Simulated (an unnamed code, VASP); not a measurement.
**One calculation of Sc2TiN3, two programs**

The input INCAR:

```
ALGO = Normal ; EDIFF = 1E-7
EDIFFG = -0.001 ; ENCUT = 600
GGA = PE ; GGA_COMPAT = False
IBRION = 2 ; ISIF = 3
ISMEAR = 0 ; LASPH = True
LCHARG = False ; LREAL = False
LWAVE = False ; NELM = 120
NELMIN = 4 ; NSW = 80
PREC = Accurate ; SIGMA = 0.1
```

KPOINTS

```
k-points
0
Gamma
  12 12 4
```

The input POSCAR:

```
Sc2TiN3
1.0
    3.1136006310      0.0000000000      0.0000000000
   -1.5568003155      2.6964572437      0.0000000000
    0.0000000000      0.0000000000      7.6706483133
Sc Ti N
2 1 3
Direct
    0.3333333333      0.6666666667      0.6698644985
    0.6666666667      0.3333333333      0.3301355015
    0.0000000000      0.0000000000      0.0000000000
    0.6666666667      0.3333333333      0.8446688802
    0.3333333333      0.6666666667      0.1553311198
    0.0000000000      0.0000000000      0.5000000000
```

Input for the unnamed code:

```yaml
crystal:
  lattice:
    - [3.113600631, 0.0, 0.0]
    - [-1.5568003155, 2.6964572437, 0.0]
    - [0.0, 0.0, 7.6706483133]
  atoms:
    - { symbol: Sc, position: [0.3333333333, 0.6666666667, 0.6698644985] }
    - { symbol: Sc, position: [0.6666666667, 0.3333333333, 0.3301355015] }
    - { symbol: Ti, position: [0.0, 0.0, 0.0] }
    - { symbol: "N", position: [0.6666666667, 0.3333333333, 0.8446688802] }
    - { symbol: "N", position: [0.3333333333, 0.6666666667, 0.1553311198] }
    - { symbol: "N", position: [0.0, 0.0, 0.5] }
basis:
  ecutwfc: 420
kpoints:
  mp_grid: { grid: [12, 12, 4] }
hamiltonian:
  xc: pbe
scf:
  occupations: { method: gaussian, width: 0.1 }
output:
  forces: true
  stress: true
  eigenvalues: true
relax:
  adjacent_minimum: "off"
  f_tol: 0.001
  max_steps: 60
  cell: { stress_tol: 0.01 }
```

Alike in both runs: task relaxation of cell and atoms; functional PBE; k mesh 12 × 12 × 4; occupations gaussian, width 0.1 eV; no spin polarisation.

```csv
,VASP,unnamed code
version,VASP 6.6.1,unnamed code
potentials or method,"VASP PAW PBE potentials, release 64 (Sc_sv, Ti_sv, N)","scalar-relativistic, plane waves, PAW"
plane-wave cutoff (eV),600,420
valence electrons in the cell,49,49
```

VASP gave:

```
gap on the k mesh at the Fermi level, each at its own relaxed structure (eV)  : none
relaxed volume (Å³/atom)                                                      : 10.77
relaxed length of the cell vector where the two differ most in proportion (Å) : 7.679
```

Problem. Which values does the unnamed code return?

Solution. gap on the k mesh at the Fermi level, each at its own relaxed structure (eV): none; relaxed volume (Å³/atom): 10.73; relaxed length of the cell vector where the two differ most in proportion (Å): 7.670.

A gap of «none» marks a metal or a gap that the smearing closes.

Run times:

|  | unnamed code | VASP |
| --- | --- | --- |
| wall time | 6.3 s | not given |
| run on | 3 threads | 1 core |
| processor | Intel Xeon 6975P-C (Granite Rapids) | virtual AMD Turin |
| launch command | `dft run input.yaml --threads 3 --pin off --max-ram 7680MiB --backend cpu --events-out ev --progress --plain --runs-dir out` | `mpirun -np 1 vasp_std > vasp.out` |

Each time is that of a single run on a host shared with other jobs, which can slow it. The unnamed code's time covers its whole relaxation, of 4 steps. The unnamed code was a development build. These times show the scale of the cost.
